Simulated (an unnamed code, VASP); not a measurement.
## CaSe in VASP and in the unnamed code

```xyz
2
Lattice="0.0000 2.9675 2.9675 2.9675 0.0000 2.9675 2.9675 2.9675 0.0000" Properties=species:S:1:pos:R:3 pbc="T T T"
Ca    0.0000    0.0000    0.0000
Se    2.9675    2.9675    2.9675
```

Alike in both runs: task single point; functional PBE0; k mesh 6 × 6 × 6; no spin polarisation.

```csv
,VASP,unnamed code
version,VASP 6.6.1,unnamed code
potentials or method,"VASP PAW PBE potentials, release 64 (Ca_sv, Se)","plane waves, PAW"
plane-wave cutoff (eV),520,420
occupations,"gaussian, width 0.01 eV",fixed
valence electrons in the cell,16,26
```

|  | VASP | unnamed code | unnamed code less VASP |
| --- | --- | --- | --- |
| gap on the k mesh at the Fermi level (eV) | 3.70 | 3.68 | -0.022 |
| pressure (GPa) | 0.2 | 0.2 | -0.04 |

VASP's potentials hold 16 valence electrons a cell and the unnamed code's 26, so a difference there can come from the potentials and not from the codes. The unnamed code's warnings: stress exchange threshold loose, stress scf threshold loose.

How long it took:

|  | VASP | unnamed code |
| --- | --- | --- |
| wall time | not given | 58 s |
| run on | 1 core | 2 threads |
| processor | Intel Xeon Platinum 8488C (Sapphire Rapids) | Arm Neoverse V1 |
| launch command | `mpirun -np 1 vasp_std > vasp.out` | `dft run input.yaml --threads 2 --pin off --max-ram 2211MiB --backend cpu --events-out ev --progress --plain --runs-dir out` |

Each time is that of a single run on a host shared with other jobs, which can slow it. A time includes anything else that the run computed. The unnamed code was a development build.
